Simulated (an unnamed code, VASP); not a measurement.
## SrTaO2 in VASP and in the unnamed code

```
Sr Ta O
1.0
     3.96548    0.00000    0.00000
     0.00000    3.96548    0.00000
     0.00000    0.00000   15.87106
Sr Ta O
4 4 8
Direct
  0.50000 0.00000 0.58269
  0.50000 0.00000 0.83046
  0.00000 0.50000 0.41731
  0.00000 0.50000 0.16954
  0.00000 0.50000 0.70406
  0.00000 0.50000 0.96838
  0.50000 0.00000 0.29594
  0.50000 0.00000 0.03162
  0.50000 0.50000 0.69964
  0.00000 0.00000 0.69964
  0.00000 0.50000 0.83008
  0.00000 0.50000 0.57193
  0.50000 0.50000 0.30036
  0.00000 0.00000 0.30036
  0.50000 0.00000 0.16992
  0.50000 0.00000 0.42807
```

Alike in both runs: functional PBE; k mesh 8 × 8 × 2; occupations gaussian, width 0.1 eV; no spin polarisation.

The unnamed code relaxed the structure, and its values are those at the end. VASP's run is a single point on that final structure, the one shown.

```csv
,VASP,unnamed code
version,VASP 6.6.1,unnamed code
potentials or method,"VASP PAW PBE potentials, release 64 (Sr_sv, Ta_pv, O)","scalar-relativistic, plane waves, PAW"
plane-wave cutoff (eV),520,420
valence electrons in the cell,132,140
```

|  | VASP | unnamed code | unnamed code less VASP |
| --- | --- | --- | --- |
| gap on the k mesh at the Fermi level (eV) | none | none | - |
| pressure (GPa) | 0.5 | 0.0 | -0.52 |
| rms of the force components (eV/Å) | 0.017 | 0.000 | -0.0169 |

A gap of «none» marks a metal or a gap that the smearing closes. With one functional, cell and mesh, what is left measures potentials, basis and numerics. VASP's potentials hold 132 valence electrons a cell and the unnamed code's 140, so a difference there can come from the potentials and not from the codes.

Neither program's run includes spin-orbit coupling.

Run times:

- unnamed code: 142 s of wall time on 1 thread of an AMD EPYC 9R45 (Zen 5), started by `dft run input.yaml --threads 1 --pin off --max-ram 2560MiB --backend cpu --events-out ev --progress --plain --runs-dir out`.

Each time is that of a single run on a shared host, so it is rough. The unnamed code's time covers its whole relaxation, of 8 steps. The unnamed code was a development build.
